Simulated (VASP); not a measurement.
# BaTiO3 (Pm-3m) in VASP: notebook, part 2 of 2

VASP 6.6.1. Earlier steps stand in the parts before.

## Step 3: Electric field gradients, LDA (13.00 Å³/atom)

This run uses another cell than the first one, of 13.00 Å³/atom.

Input file INCAR:

```
  ALGO = Normal
  EDIFF = 1E-8
  ENCUT = 1000
  GGA_COMPAT = False
  ISIF = 2
  ISMEAR = -1
  LASPH = True
  LCHARG = False
  LEFG = True
  LREAL = False
  LWAVE = False
  NBANDS = 28
  NELM = 120
  PREC = Accurate
  SIGMA = 0.05
```

Input file KPOINTS:

```
k-points
0
Gamma
  8 8 8
```

Input file POSCAR:

```
BaTiO3
1.0
    4.0206133868      0.0000000000      0.0000000000
    0.0000000000      4.0206133868      0.0000000000
    0.0000000000      0.0000000000      4.0206133868
Ba Ti O
1 1 3
Direct
    0.5000000000      0.5000000000      0.5000000000
    0.0000000000      0.0000000000      0.0000000000
    0.5000000000      0.0000000000      0.0000000000
    0.0000000000      0.5000000000      0.0000000000
    0.0000000000      0.0000000000      0.5000000000
```

Potentials or basis: VASP PAW LDA potentials, release 64 (Ba_sv, Ti_sv, O_h).

Started as:

```
cat potpaw_LDA.64/Ba_sv/POTCAR potpaw_LDA.64/Ti_sv/POTCAR potpaw_LDA.64/O_h/POTCAR > POTCAR
mpirun -np 1 vasp_std > vasp.out
```

OUTCAR:

```text
EDIFF = 1E-8
   ENCUT = 1000
   ISIF = 2
   ISMEAR = -1
   LASPH = True
   LREAL = False
   NELM = 120
   PREC = Accurate

 ion  position               nearest neighbor table
   1  0.500  0.500  0.500-   3 2.84   4 2.84   5 2.84   3 2.84   4 2.84   3 2.84   5 2.84   3 2.84
                             4 2.84   5 2.84   4 2.84   5 2.84   2 3.48   2 3.48   2 3.48   2 3.48
   2  0.000  0.000  0.000-   3 2.01   4 2.01   5 2.01   5 2.01   4 2.01   3 2.01   1 3.48   1 3.48
                             1 3.48   1 3.48   1 3.48   1 3.48   1 3.48   1 3.48
   3  0.500  0.000  0.000-   2 2.01   2 2.01   1 2.84   1 2.84   1 2.84   1 2.84
   4  0.000  0.500  0.000-   2 2.01   2 2.01   1 2.84   1 2.84   1 2.84   1 2.84
   5  0.000  0.000  0.500-   2 2.01   2 2.01   1 2.84   1 2.84   1 2.84   1 2.84

  LATTYP: Found a simple cubic cell.
 ALAT       =     4.0206133868

  Lattice vectors:

 A1 = (   4.0206133868,   0.0000000000,   0.0000000000)
 A2 = (   0.0000000000,   4.0206133868,   0.0000000000)
 A3 = (   0.0000000000,   0.0000000000,   4.0206133868)

Analysis of symmetry for initial positions (statically):
=====================================================================
 Subroutine PRICEL returns:
 Original cell was already a primitive cell.
[... 955 lines left out ...]
 -----------------------------------------------------------------------------------
    total drift:                                0.000000      0.000000     -0.000000

  FREE ENERGIE OF THE ION-ELECTRON SYSTEM (eV)
  ---------------------------------------------------
  free  energy   TOTEN  =       -44.0879502297 eV

  energy  without entropy=      -44.0879502230  energy(sigma->0) =      -44.08795023

 Electric field gradients (V/A^2)
---------------------------------------------------------------------
 ion       V_xx      V_yy      V_zz      V_xy      V_xz      V_yz
---------------------------------------------------------------------
   1      -0.000    -0.000    -0.000     0.000    -0.000     0.000
   2       0.000     0.000     0.000    -0.000     0.000    -0.000
   3      22.578   -11.289   -11.289    -0.000     0.000    -0.000
   4     -11.289    22.578   -11.289    -0.000    -0.000    -0.000
   5     -11.289   -11.289    22.578     0.000     0.000    -0.000
---------------------------------------------------------------------

 Electric field gradients after diagonalization (V/A^2)
 (convention: |V_zz| > |V_xx| > |V_yy|)
----------------------------------------------------------------------
 ion       V_xx      V_yy      V_zz     asymmetry (V_yy - V_xx)/ V_zz
----------------------------------------------------------------------
   1      -0.000    -0.000    -0.000      -0.350
   2       0.000     0.000     0.000      -0.454
   3     -11.289   -11.289    22.578       0.000
   4     -11.289   -11.289    22.578       0.000
   5     -11.289   -11.289    22.578       0.000
----------------------------------------------------------------------

           NMR quadrupolar parameters

 Cq : quadrupolar parameter    Cq=e*Q*V_zz/h
 eta: asymmetry parameters     (V_yy - V_xx)/ V_zz
 Q  : nuclear electric quadrupole moment in mb (millibarn)
----------------------------------------------------------------------
 ion       Cq(MHz)       eta       Q (mb)
----------------------------------------------------------------------
   1      -0.000      -0.350       1.000
   2       0.000      -0.454       1.000
   3       0.055       0.000       1.000
   4       0.055       0.000       1.000
   5       0.055       0.000       1.000
----------------------------------------------------------------------
```

OSZICAR:

```text
N       E                     dE             d eps       ncg     rms          rms(c)
[... 11 lines left out ...]
DAV:  12    -0.440881580176E+02    0.24905E-03   -0.52901E-03  2404   0.691E-01    0.111E-01
DAV:  13    -0.440879916971E+02    0.16632E-03   -0.57057E-04  2556   0.238E-01    0.592E-02
DAV:  14    -0.440879509060E+02    0.40791E-04   -0.87119E-05  2936   0.854E-02    0.897E-03
DAV:  15    -0.440879506191E+02    0.28694E-06   -0.82170E-06  2760   0.193E-02    0.627E-03
DAV:  16    -0.440879503581E+02    0.26104E-06   -0.32554E-06  3004   0.155E-02    0.325E-03
DAV:  17    -0.440879502508E+02    0.10722E-06   -0.30509E-07  2468   0.464E-03    0.170E-03
DAV:  18    -0.440879502296E+02    0.21243E-07   -0.18344E-07  2504   0.227E-03    0.249E-04
DAV:  19    -0.440879502297E+02   -0.97316E-10   -0.65112E-09  1268   0.630E-04
   1 F= -.44087950E+02 E0= -.44087950E+02  d E =-.669278E-08
```

stdout:

```text
POSCAR found type information on POSCAR BaTiO
 POSCAR found :  3 types and       5 ions
 scaLAPACK will be used
 LDA part: xc-table for (Slater(with rela. corr.)+CA(PZ))
 , standard interpolation
 POSCAR, INCAR and KPOINTS ok, starting setup
 FFT: planning ... GRIDC
 FFT: planning ... GRID_SOFT
 FFT: planning ... GRID
 WAVECAR not read
 entering main loop
ion   1

ion   2

ion   3

ion   4

ion   5
```

Run time: 1.9 min. Hardware: 1 thread of Intel Xeon Platinum 8488C (Sapphire Rapids), shared host; peak memory 0.34 GiB.

Results:

```yaml
Free_energy: -44.0880 eV
Pressure: -8.9 GPa
Band_gap_on_the_k_mesh: 1.64 eV (least direct gap 1.79 eV)
Largest_electric_field_gradient_by_atom: Ba -0.0; Ti +0.0; O +22.6 V/Å²
```

Levels at points of the mesh, in eV from the valence-band top:
```
           k point  band 17  band 18  band 19  band 20  band 21  band 22  band 23  band 24
(0.00, 0.00, 0.00)    -1.09    -0.15    -0.15    -0.15     1.64     1.64     1.64     3.85
(0.50, 0.00, 0.00)    -1.84    -1.84    -0.72    -0.72     1.80     3.39     3.39     3.86
(0.50, 0.50, 0.00)    -1.74    -0.88    -0.88    -0.09     3.40     3.40     3.81     4.69
(0.50, 0.50, 0.50)    -2.42     0.00     0.00     0.00     4.06     4.06     4.06     6.60
```

Electric field gradients, principal values (V/Å²):
| atom | least | middle | greatest (by size) |
| --- | --- | --- | --- |
| 1 Ba | 0.000 | 0.000 | 0.000 |
| 2 Ti | 0.000 | 0.000 | 0.000 |
| 3 O | -11.289 | -11.289 | 22.578 |
| 4 O | -11.289 | -11.289 | 22.578 |
| 5 O | -11.289 | -11.289 | 22.578 |

Caveat: the cell stands under tension; without QUAD_EFG the Cq values of the log hold for a quadrupole moment of 1 mb, not for the nuclei; spin-orbit coupling is left out, which moves the levels of the heavy elements.
